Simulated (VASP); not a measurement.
# CF4 in VASP: relaxation of the atoms with LDA

Aim: the relaxation of the atoms of CF4 with LDA.

Program: VASP 6.6.1. These are calculated values, not measurements. Logs are shortened: lines on timing, memory, paths and dates and some standing lists are left out, and cuts for length are marked.

### 1 The cell of the first run

The cell holds a disordered packing, 40 atoms: a = 9.286 Å, b = 9.286 Å, c = 9.286 Å, α = 90.00°, β = 90.00°, γ = 90.00°.

### 2 Relaxation of the atoms, LDA

Contents of INCAR:

```
ALGO = Normal
EDIFF = 1E-6
EDIFFG = -0.3
ENCUT = 520
GGA = CA
IBRION = 2
ISIF = 2
ISMEAR = -1
LASPH = True
LCHARG = False
LREAL = Auto
LWAVE = False
NELM = 80
NSW = 35
PREC = Accurate
SIGMA = 0.02
```

Contents of KPOINTS:

```
k-points
0
Gamma
  1 1 1
```

Contents of POSCAR:

```
CF4
1.0
    9.2862710000      0.0000000000      0.0000000000
    0.0000000000      9.2862710000      0.0000000000
    0.0000000000      0.0000000000      9.2862710000
C F
8 32
Direct
    0.3439988000      0.9030561000      0.6029050000
    0.4758450000      0.5100066000      0.3644455000
    0.5961866000      0.1726884000      0.9687718000
    0.9374128000      0.9656001000      0.5430773000
    0.9742335000      0.6679419000      0.9933203000
    0.1034017000      0.3896751000      0.7047422000
    0.9654089000      0.4040924000      0.2937937000
    0.4679624000      0.6229044000      0.9336364000
    0.2783493000      0.9615939000      0.4899777000
    0.2805736000      0.7790724000      0.6359865000
    0.4815295000      0.8793053000      0.5711195000
    0.3355428000      0.9922530000      0.7145361000
    0.6012907000      0.5767862000      0.3815616000
    0.4009685000      0.5748720000      0.2611252000
    0.4990220000      0.3735209000      0.3280643000
    0.4020988000      0.5148473000      0.4870308000
    0.7040928000      0.2353048000      1.0389468000
    0.6399933000      0.0469196000      0.9163096000
    0.4868070000      0.1514153000      1.0586199000
    0.5538531000      0.2571138000      0.8612111000
    0.9424068000      1.0111276000      0.6786922000
    1.0418453000      1.0282331000      0.4678440000
    0.9548127000      0.8235602000      0.5397600000
    0.8105863000      0.9994795000      0.4860130000
    1.0145711000      0.7306373000      0.8711267000
    1.0187160000      0.7466619000      1.1042868000
    0.8315345000      0.6572013000      0.9965952000
    1.0321124000      0.5372672000      1.0012723000
    0.0066045000      0.2890673000      0.6731594000
    0.0556936000      0.5172653000      0.6607674000
    0.1245068000      0.3928212000      0.8462830000
    0.2268019000      0.3595466000      0.6387592000
    0.8827068000      0.5021452000      0.3573163000
    0.8923874000      0.3415489000      0.1877501000
    1.0821429000      0.4674621000      0.2404406000
    1.0043986000      0.3052135000      0.3896680000
    0.5424195000      0.5921037000      0.8153294000
    0.5110607000      0.7491110000      0.9856319000
    0.3285378000      0.6294732000      0.9019073000
    0.4898316000      0.5209296000      1.0316771000
```

Potentials or basis: VASP PAW LDA potentials, release 64 (C, F).

Run with:

```sh
cat potpaw_LDA.64/C/POTCAR potpaw_LDA.64/F/POTCAR > POTCAR
mpirun -np 1 vasp_gam > vasp.out
```

OUTCAR:

```text
EDIFF = 1E-6
   EDIFFG = -0.3
   ENCUT = 520
   GGA = CA
   IBRION = 2
   ISIF = 2
   ISMEAR = -1
   LASPH = True
   LREAL = Auto
   NELM = 80
   NSW = 35
   PREC = Accurate

 ion  position               nearest neighbor table
   1  0.344  0.903  0.603-  12 1.33  10 1.33   9 1.33  11 1.33
   2  0.476  0.510  0.364-  16 1.33  14 1.33  13 1.33  15 1.33
   3  0.596  0.173  0.969-  20 1.33  17 1.33  18 1.33  19 1.33
   4  0.937  0.966  0.543-  22 1.33  23 1.33  21 1.33  24 1.33
   5  0.974  0.668  0.993-  28 1.33  27 1.33  26 1.33  25 1.33
   6  0.103  0.390  0.705-  32 1.33  29 1.33  30 1.33  31 1.33
   7  0.965  0.404  0.294-  34 1.33  35 1.33  33 1.33  36 1.33
   8  0.468  0.623  0.934-  37 1.33  40 1.33  38 1.33  39 1.33
   9  0.278  0.962  0.490-   1 1.33
  10  0.281  0.779  0.636-   1 1.33
  11  0.482  0.879  0.571-   1 1.33
  12  0.336  0.992  0.715-   1 1.33
  13  0.601  0.577  0.382-   2 1.33
  14  0.401  0.575  0.261-   2 1.33
[... 24 lines left out ...]
  39  0.329  0.629  0.902-   8 1.33
  40  0.490  0.521  0.032-   8 1.33

  LATTYP: Found a simple cubic cell.
 ALAT       =     9.2862710000

  Lattice vectors:

 A1 = (   9.2862710000,   0.0000000000,   0.0000000000)
 A2 = (   0.0000000000,   9.2862710000,   0.0000000000)
 A3 = (   0.0000000000,   0.0000000000,   9.2862710000)

Analysis of symmetry for initial positions (statically):
=====================================================================
 Subroutine PRICEL returns:
 Original cell was already a primitive cell.

 Routine SETGRP: Setting up the symmetry group for a
 simple cubic supercell.

 Subroutine GETGRP returns: Found  1 space group operations
 (whereof  1 operations were pure point group operations)
 out of a pool of 48 trial point group operations.

The static configuration has the point symmetry C_1 .

Analysis of symmetry for dynamics (positions and initial velocities):
=====================================================================
 Subroutine PRICEL returns:
 Original cell was already a primitive cell.

 Routine SETGRP: Setting up the symmetry group for a
 simple cubic supercell.

 Subroutine GETGRP returns: Found  1 space group operations
 (whereof  1 operations were pure point group operations)
 out of a pool of 48 trial point group operations.

The dynamic configuration has the point symmetry C_1 .
[... 168 lines left out ...]
   IALGO  =     38    algorithm
   IMIX   =      4    mixing-type and parameters
     AMIX     =   0.40;   BMIX     =  1.00
     AMIX_MAG =   1.60;   BMIX_MAG =  1.00
  volume/ion in A,a.u.               =      20.02       135.10
  Fermi-wavevector in a.u.,A,eV,Ry     =   1.119387  2.115334 17.048461  1.253027
  Thomas-Fermi vector in A             =   2.256025
   LORBIT       =      0    0 simple, 1 ext, 2 COOP (PROOUT), +10 PAW based schemes
   GGA     = CA    functional components
   LHFCALC =     F    Hartree Fock is set to
   AEXX    =    0.0000 exact exchange contribution
   IVDW    =     0    specifies the selected vdW correction
   LEPSILON=     F    determine dielectric tensor
   LRPA    =     F    only Hartree local field effects (RPA)
 conjugate gradient relaxation of ions
 non-spin polarized calculation
  energy-cutoff  :      520.00
  volume of cell :      800.80
 maximum number of plane-waves:     10816
 NGX is ok and might be reduce to    70
   NGX = 35   NGY = 35   NGZ = 35

--------------------------------------- Ionic step        1  -------------------------------------------

 number of electron     256.0000004 magnetization

 Free energy of the ion-electron system (eV)
  ---------------------------------------------------
  ext. energy  EPLUGINS =         0.00000000
  ---------------------------------------------------
  free energy    TOTEN  =      -226.62534938 eV

  energy without entropy =     -226.62534938  energy(sigma->0) =     -226.62534938

------------------------ aborting loop because EDIFF is reached ----------------------------------------

  FORCE on cell =-STRESS in cart. coord.  units (eV):
  Direction    XX          YY          ZZ          XY          YZ          ZX
  --------------------------------------------------------------------------------------
  -------------------------------------------------------------------------------------
  Total       -1.1851474     -1.8281085      0.1354808     -0.9906678      0.8873859     -0.7724070
  in kB       -2.3711493     -3.6575349      0.2710593     -1.9820499      1.7754115     -1.5453709
  external PRESSURE =      -1.9192083 kB  Pullay stress =       0.0000000 kB
[... 203 lines left out ...]
  FREE ENERGIE OF THE ION-ELECTRON SYSTEM (eV)
  ---------------------------------------------------
  free  energy   TOTEN  =      -226.6789660059 eV

  energy  without entropy=     -226.6789660059  energy(sigma->0) =     -226.67896601

[... ionic steps 4 to 12 ...]

--------------------------------------- Ionic step       13  -------------------------------------------

 number of electron     255.9999998 magnetization

------------------------ aborting loop because EDIFF is reached ----------------------------------------
[... 143 lines left out ...]
--------------------------------------- Ionic step       15  -------------------------------------------

 number of electron     255.9999987 magnetization

 Free energy of the ion-electron system (eV)
  ---------------------------------------------------
  ext. energy  EPLUGINS =         0.00000000
  ---------------------------------------------------
  free energy    TOTEN  =      -227.03623780 eV

  energy without entropy =     -227.03623780  energy(sigma->0) =     -227.03623780

 E-fermi :  -6.3385     XC(G=0):  -6.4865

 val. band max:       -6.8595166749   @ k =   0.0000   0.0000   0.0000
 cond. band min:       1.8762218173   @ k =   0.0000   0.0000   0.0000
 fundamental gap:      8.7357384922
 Fermi energy:        -6.3384582694

 k-point     1 :       0.0000    0.0000    0.0000
  band No.  band energies     occupation
      1     -31.4018      2.00000
      2     -31.3852      2.00000
      3     -31.3706      2.00000
      4     -31.3437      2.00000
      5     -31.3213      2.00000
      6     -31.3125      2.00000
[... 132 lines left out ...]
    139       5.0863      0.00000
    140       5.1253      0.00000
 [bands above 140 left out]

------------------------ aborting loop because EDIFF is reached ----------------------------------------

  FORCE on cell =-STRESS in cart. coord.  units (eV):
  Direction    XX          YY          ZZ          XY          YZ          ZX
  --------------------------------------------------------------------------------------
  -------------------------------------------------------------------------------------
  Total       -1.8464305     -1.6935095     -0.8801916     -0.1228358     -0.6152919     -0.1777633
  in kB       -3.6941921     -3.3882399     -1.7610178     -0.2457603     -1.2310274     -0.3556547
  external PRESSURE =      -2.9478166 kB  Pullay stress =       0.0000000 kB
[... 55 lines left out ...]
  FREE ENERGIE OF THE ION-ELECTRON SYSTEM (eV)
  ---------------------------------------------------
  free  energy   TOTEN  =      -227.0362377957 eV

  energy  without entropy=     -227.0362377957  energy(sigma->0) =     -227.03623780

 reached required accuracy - stopping structural energy minimisation
```

CONTCAR:

```text
CF4
   1.00000000000000
     9.2862709999999993    0.0000000000000000    0.0000000000000000
     0.0000000000000000    9.2862709999999993    0.0000000000000000
     0.0000000000000000    0.0000000000000000    9.2862709999999993
  C               F
     8    32
Direct
     0.3523594139343488    0.9003599683512747    0.6042606428098120
     0.4738630534111834    0.5128394807606342    0.3698120322495348
     0.5939030176845143    0.1720210581988791    0.9670998793173684
     0.9291973888629016    0.9654880371239397    0.5432545943767355
     0.9670519361923725    0.6805349203248200    0.9945921716092337
     0.1088201244378063    0.3802194007824930    0.6972078499287919
[... 32 lines left out ...]
     0.3294467858147787    0.6258747845838638    0.9014803718003268
     0.4984113374615045    0.5128071799788778    0.0164474925829886

  0.00000000E+00  0.00000000E+00  0.00000000E+00
  0.00000000E+00  0.00000000E+00  0.00000000E+00
  0.00000000E+00  0.00000000E+00  0.00000000E+00
  0.00000000E+00  0.00000000E+00  0.00000000E+00
  0.00000000E+00  0.00000000E+00  0.00000000E+00
  0.00000000E+00  0.00000000E+00  0.00000000E+00
[... 32 lines left out ...]
  0.00000000E+00  0.00000000E+00  0.00000000E+00
  0.00000000E+00  0.00000000E+00  0.00000000E+00
```

Run time: 30 min. Hardware: 1 thread of AMD EPYC 7R43 (Zen 3), shared host; peak memory 0.5 GiB.

Results:

| Property | Result |
| --- | --- |
| Free energy | -227.0362 eV |
| Energy gained by relaxing | 10.3 meV/atom |
| Ionic steps | 15 |
| Pressure after relaxing | -0.3 GPa |
| Largest force after relaxing | 0.159 eV/Å |
| Band gap on the k mesh | 8.74 eV |

Forces in eV/Å, atoms in the order of the input:
```
C    0.016  0.008  0.029
C   -0.009 -0.028 -0.058
C   -0.036  0.043 -0.019
C   -0.008 -0.005 -0.017
C   -0.102 -0.013  0.059
C    0.007 -0.033  0.078
C    0.070  0.005 -0.078
C   -0.110 -0.033  0.018
F    0.073 -0.008 -0.024
F   -0.012  0.020  0.038
F    0.018 -0.019 -0.012
F   -0.007 -0.043  0.008
F    0.047 -0.005 -0.050
F   -0.052  0.051  0.062
F    0.037  0.053  0.021
F    0.007  0.036  0.001
F   -0.024 -0.011 -0.023
F    0.004 -0.035 -0.005
F   -0.002  0.003 -0.002
F   -0.001 -0.019 -0.005
F    0.011 -0.102  0.029
F   -0.065 -0.001  0.002
F   -0.023 -0.037  0.060
F   -0.001 -0.013 -0.016
F   -0.034  0.100 -0.042
F    0.059  0.011 -0.009
F    0.045  0.008 -0.084
F   -0.053  0.057 -0.044
F   -0.075  0.085  0.112
F   -0.010 -0.095 -0.073
F    0.106 -0.061  0.023
F   -0.005 -0.007 -0.016
F   -0.029  0.044  0.004
F    0.011  0.041  0.021
F    0.029 -0.014  0.093
F   -0.009  0.008 -0.020
F    0.021 -0.009 -0.020
F   -0.021  0.041 -0.022
F    0.068  0.029  0.035
F    0.061 -0.052 -0.057
```

The path:
```csv
step,energy change (eV),largest force (eV/Å),pressure (GPa)
1,0.0000,1.1178,-0.19
2,-0.0026,1.9874,0.96
3,-0.0536,0.8519,0.38
4,-0.1158,0.5572,0.40
5,-0.1165,0.6534,0.40
6,-0.1657,0.4482,-0.06
7,-0.1832,0.6028,-0.56
8,-0.2284,0.4929,-0.53
9,-0.2947,0.5387,-0.44
10,-0.3386,0.4188,-0.08
11,-0.3397,0.4710,-0.01
12,-0.3817,0.3061,-0.02
13,-0.4016,0.4117,-0.04
14,-0.4051,0.5144,-0.49
15,-0.4109,0.1591,-0.29
```

Final structure:
```xyz
40
Lattice="9.2863 0.0000 0.0000 0.0000 9.2863 0.0000 0.0000 0.0000 9.2863" Properties=species:S:1:pos:R:3 pbc="T T T"
C     3.2721    8.3610    5.6113
C     4.4004    4.7624    3.4342
C     5.5151    1.5974    8.9808
C     8.6288    8.9658    5.0448
C     8.9803    6.3196    9.2361
C     1.0105    3.5308    6.4745
C     8.9998    3.7517    2.7945
C     4.3695    5.7657    8.6080
F     2.7546    8.9024    4.5180
F     2.6242    7.2359    5.8958
F     4.5571    8.0911    5.4139
F     3.1524    9.2145    6.6248
F     5.5682    5.3830    3.5367
F     3.6325    5.4032    2.5592
F     4.5889    3.5138    3.0179
F     3.8071    4.7508    4.6202
F     6.5191    2.1812    0.3379
F     5.9180    0.4279    8.4976
F     4.5040    1.4073    0.5323
F     5.1194    2.3749    7.9777
F     8.7159    0.0793    6.3085
F     0.2376    0.3296    4.3126
F     8.8699    7.6619    4.9690
F     7.4076    9.2198    4.5887
F     0.1004    6.8616    8.0973
F     0.1002    7.0613    0.9728
F     7.6497    6.2498    9.2566
F     0.1988    5.0979    0.0559
F     0.0557    2.6482    6.2075
F     0.5772    4.7624    6.2150
F     1.3368    3.4448    7.7565
F     2.0733    3.2646    5.7277
F     8.2190    4.6680    3.3522
F     8.3854    3.2224    1.7440
F     0.8539    4.3161    2.4120
F     9.2619    2.7951    3.6751
F     5.0138    5.5789    7.4639
F     4.7647    6.9052    9.1602
F     3.0593    5.8120    8.3714
F     4.6284    4.7621    0.1527
```

Caveat: the k points lie up to 0.68 Å⁻¹ apart; the relaxation stopped at a loose force limit of 0.3 eV/Å, so its end isn't a converged minimum.
